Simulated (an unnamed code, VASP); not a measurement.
**Two plane-wave programs on WSe3**

```
W Se
1.0
     6.70268    0.00000    0.00000
     0.00000    6.70268    0.00000
     0.00000    0.00000    6.76322
W Se
2 6
Direct
  0.50000 0.00000 0.90646
  0.00000 0.50000 0.09354
  0.25000 0.75000 0.00000
  0.75000 0.75000 0.00000
  0.75000 0.25000 0.00000
  0.25000 0.25000 0.00000
  0.50000 0.00000 0.57160
  0.00000 0.50000 0.42840
```

Change from the starting cell: species swapped into the WO3 type (P4/nmm, No. 129).

Alike in both runs: functional PBE; k mesh 6 × 6 × 6; occupations gaussian, width 0.1 eV; no spin polarisation.

The unnamed code relaxed the structure, and its values are those at the end. VASP's run is a single point on that final structure, the one shown.

```csv
,VASP,unnamed code
version,VASP 6.6.1,unnamed code
potentials or method,"VASP PAW PBE potentials, release 64 (W_sv, Se)","scalar-relativistic, plane waves, PAW"
plane-wave cutoff (eV),520,420
valence electrons in the cell,64,124
```

VASP gave:

| Quantity | Value |
| --- | --- |
| gap on the k mesh at the Fermi level (eV) | none |
| pressure (GPa) | 0.1 |
| rms of the force components (eV/Å) | 0.012 |

**Question.** What did the unnamed code give for the same quantities?

**Answer.** gap on the k mesh at the Fermi level (eV): none; pressure (GPa): 0.0; rms of the force components (eV/Å): 0.001.

A gap of «none» marks a metal or a gap that the smearing closes. VASP's potentials hold 64 valence electrons a cell and the unnamed code's 124, so a difference there can come from the potentials and not from the codes. The unnamed code's warnings: xc potential rough in thin density.

Spin-orbit coupling is off throughout.

Time and hardware:

- unnamed code: 110 s of wall time on 1 thread of an Arm Neoverse V2, started by `dft run input.yaml --threads 1 --pin off --max-ram 2560MiB --backend cpu --events-out ev --progress --plain --runs-dir out`.

Each run was timed once on a host shared with other jobs, which can slow it. The unnamed code's time covers its whole relaxation, of 2 steps. The unnamed code was a development build.
